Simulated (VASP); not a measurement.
Here is a VASP 6.6.1 calculation.

Contents of INCAR:

```
PREC = Accurate ; ENCUT = 520
EDIFF = 1E-6 ; ISMEAR = -1
SIGMA = 0.1 ; LREAL = False
LASPH = True ; NELM = 120
ALGO = Normal ; ISIF = 2
LWAVE = False ; LCHARG = False
GGA = RP ; NBANDS = 47
GGA_COMPAT = False ; NELMDL = -8
```

KPOINTS

```
Automatic mesh
0
Gamma
  5 5 1
  0.5 0.5 0
```

File POSCAR:

```
LuIO
1.0
    3.8188640000      0.0000000000      0.0000000000
   -0.0272090000      3.7601770000      0.0000000000
    0.0000000000      0.0000000000     15.9756400000
Lu I O
2 2 2
Direct
    0.7866780000      0.7845510000      0.4611730000
    0.2540160000      0.2494290000      0.0345670000
    0.2857400000      0.2634860000      0.3490490000
    0.7655590000      0.7554020000      0.1478820000
    0.7902310000      0.2851270000      0.5279320000
    0.2941320000      0.7827420000      0.5255520000
```

Potentials or basis: VASP PAW PBE potentials, release 64 (Lu, I, O).

Run with:

```console
$ cat potpaw_PBE.64/Lu/POTCAR potpaw_PBE.64/I/POTCAR potpaw_PBE.64/O/POTCAR > POTCAR
$ mpirun -np 1 vasp_std > vasp.out
```

Problem. What does it give for the band gap on the k mesh?

Solution. Zero (bands 38 and 39 overlap by 0.64 eV).

Problem. Estimate the largest force.

Solution. 1.897 eV/Å.

Forces in eV/Å, atoms in the order of the input:
```
Lu   0.218 -0.078  1.883
Lu   0.049  0.027 -0.188
I    0.011  0.131 -0.926
I   -0.038 -0.023  0.002
O   -0.005 -0.045 -0.401
O   -0.235 -0.012 -0.369
```

Caveat: there is no dipole correction, which matters where the two faces differ; the PAW data sets were made with another functional, which shifts forces and pressure a little; spin-orbit coupling is left out, which moves the levels of the heavy elements.

The RPBE single point behind this (6 atoms in its input) took 6.4 min on one MPI rank of Intel Xeon 8481C. The host was shared with other jobs.
